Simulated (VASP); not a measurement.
Crystal: RaCl2.

```
Ra Cl
1.0
     4.88549    0.00000    0.00000
    -2.44275    4.23096    0.00000
     0.00000    0.00000    7.53899
Ra Cl
1 2
Direct
  0.00000 0.00000 0.00000
  0.33333 0.66667 0.19161
  0.66667 0.33333 0.80839
```

```yaml
Program: VASP 6.6.1
Task: relaxation of shape and atoms at fixed volume
Functional: PBE
Potentials_or_basis: VASP PAW PBE potentials, release 64 (Ra_sv, Cl)
Cutoff: 600 eV
k_mesh: 6 × 6 × 4
Occupations: gaussian, width 0.05 eV
Spin: no spin polarisation
```

At the start: pressure 0.2 GPa; volume 51.94 Å³/atom.

Problem. Where does the relaxation end?

Solution. Over 7 steps the energy falls by 2.6 meV/atom; space group P-3m1 (No. 164, to 0.1 Å) before and after.

The path:
```csv
step,energy change (eV),largest force (eV/Å),pressure (GPa),volume (Å³)
1,0.0000,0.0217,0.20,155.83
2,-0.0022,0.0210,0.17,155.83
3,-0.0066,0.0201,0.00,155.83
4,-0.0044,0.0211,-0.33,155.83
5,-0.0075,0.0203,-0.12,155.83
6,-0.0076,0.0160,-0.10,155.83
7,-0.0077,0.0024,-0.06,155.83
```

Final structure:
```cif
data_structure
_symmetry_space_group_name_H-M 'P 1'
_symmetry_Int_Tables_number 1
_cell_length_a 4.9629
_cell_length_b 4.9629
_cell_length_c 7.3056
_cell_angle_alpha 90.000
_cell_angle_beta 90.000
_cell_angle_gamma 120.000
_cell_volume 155.83
loop_
_atom_site_label
_atom_site_type_symbol
_atom_site_fract_x
_atom_site_fract_y
_atom_site_fract_z
_atom_site_occupancy
Ra1 Ra 0.00000 0.00000 0.00000 1
Cl1 Cl 0.33333 0.66667 0.18965 1
Cl2 Cl 0.66667 0.33333 0.81035 1
```

Caveat: this functional lacks dispersion, which binds layers or chains, so the pressure and a relaxed spacing across them are unreliable.

Timing: the PBE cell relaxation behind this (3 atoms in its input) took 2.9 min (wall time) on one MPI rank of Intel Xeon 6975P-C (Granite Rapids). Launch command: `mpirun -np 1 vasp_std > vasp.out`. The host was shared with other jobs, which can slow a run.
